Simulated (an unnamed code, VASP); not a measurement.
# Two plane-wave programs on Mo

```xyz
5
Lattice="3.1150 0.0000 0.0000 0.0000 3.1150 0.0000 0.0000 0.0000 18.2300" Properties=species:S:1:pos:R:3 pbc="T T T"
Mo    0.0000    0.0000    6.1677
Mo    1.5575    1.5575    7.5286
Mo    0.0000    0.0000    9.1150
Mo    1.5575    1.5575   10.7014
Mo    0.0000    0.0000   12.0623
```

Alike in both runs: functional LDA; k mesh 16 × 16 × 1; occupations methfessel-paxton of order 1, width 0.1 eV; no spin polarisation.

The unnamed code relaxed the structure, and its values are those at the end. VASP's run is a single point on that final structure, the one shown.

|  | VASP | unnamed code |
| --- | --- | --- |
| version | VASP 6.6.1 | unnamed code |
| potentials or method | VASP PAW LDA potentials, release 64 (Mo_sv) | scalar-relativistic, plane waves, PAW |
| plane-wave cutoff (eV) | 520 | 420 |
| valence electrons in the cell | 70 | 70 |

|  | VASP | unnamed code | unnamed code less VASP |
| --- | --- | --- | --- |
| gap on the k mesh at the Fermi level (eV) | none | none | - |
| rms of the force components (eV/Å) | 0.032 | 0.002 | -0.0300 |

LDA's correlation is that of Perdew and Zunger in VASP and of Perdew and Wang (1992) in the unnamed code. A gap of «none» marks a metal or a gap that the smearing closes.

Run times:

|  | unnamed code | VASP |
| --- | --- | --- |
| wall time | 19 s | not given |
| run on | 4 threads | 1 core |
| processor | Arm Neoverse V2 | Intel Xeon Platinum 8488C (Sapphire Rapids) |
| launch command | `dft run input.yaml --threads 4 --pin off --max-ram 12288MiB --backend cpu --events-out ev --progress --plain --runs-dir out` | `mpirun -np 1 vasp_std > vasp.out` |

Each run was timed once on a shared host, so it is rough. The unnamed code's time covers its whole relaxation, of 5 steps. The unnamed code was a development build.
